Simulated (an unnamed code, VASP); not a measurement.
Cl: VASP beside the unnamed code

```xyz
4
Lattice="3.1450 -2.2500 0.0000 3.1450 2.2500 0.0000 0.0000 0.0000 8.2100" Properties=species:S:1:pos:R:3 pbc="T T T"
Cl    3.1450    0.5850    3.2840
Cl    3.1450    1.6650    7.3890
Cl    3.1450   -0.5850    4.9260
Cl    3.1450   -1.6650    0.8210
```

Alike in both runs: task relaxation of cell and atoms; functional LDA; k mesh 7 × 7 × 4; occupations fermi-dirac, width 0.05 eV; no spin polarisation.

```csv
,VASP,unnamed code
version,VASP 6.6.1,unnamed code
potentials or method,"VASP PAW LDA potentials, release 64 (Cl)",unnamed-code PAW
plane-wave cutoff (eV),600,420
valence electrons in the cell,28,28
```

|  | VASP | unnamed code | unnamed code less VASP |
| --- | --- | --- | --- |
| relaxed volume (Å³/atom) | 22.48 | 22.38 | -0.104 |
| relaxed length of the cell vector where the two differ most in proportion (Å) | 3.610 | 3.608 | -0.0021 |

LDA's correlation is that of Perdew and Zunger in VASP and of Perdew and Wang (1992) in the unnamed code.

Noted on VASP's run: the volume moved by over 15 %. Noted on the unnamed code's run: the volume moved by over 15 %; odd divisions of the mesh miss points on the zone boundary, where band edges often lie, so the gap on the mesh can be too wide; the plane-wave basis is chosen anew once the cell has moved, so the energies of steps on either side of that aren't comparable.

Time and hardware:

|  | VASP | unnamed code |
| --- | --- | --- |
| wall time | not given | 48 s |
| run on | 1 core | 2 threads |
| processor | Intel Xeon 6975P-C (Granite Rapids) | Intel Xeon at 2.5 GHz (Skylake/Cascade Lake) |
| launch command | `mpirun -np 1 vasp_std > vasp.out` | `dft run input.yaml --threads 2 --pin off --max-ram 5632MiB --backend cpu --events-out ev --progress --plain --runs-dir out` |

Each time is that of a single run on a host shared with other jobs, which can slow it. The unnamed code's time covers its whole relaxation, of 11 steps. The unnamed code was a development build. These times show the scale of the cost.
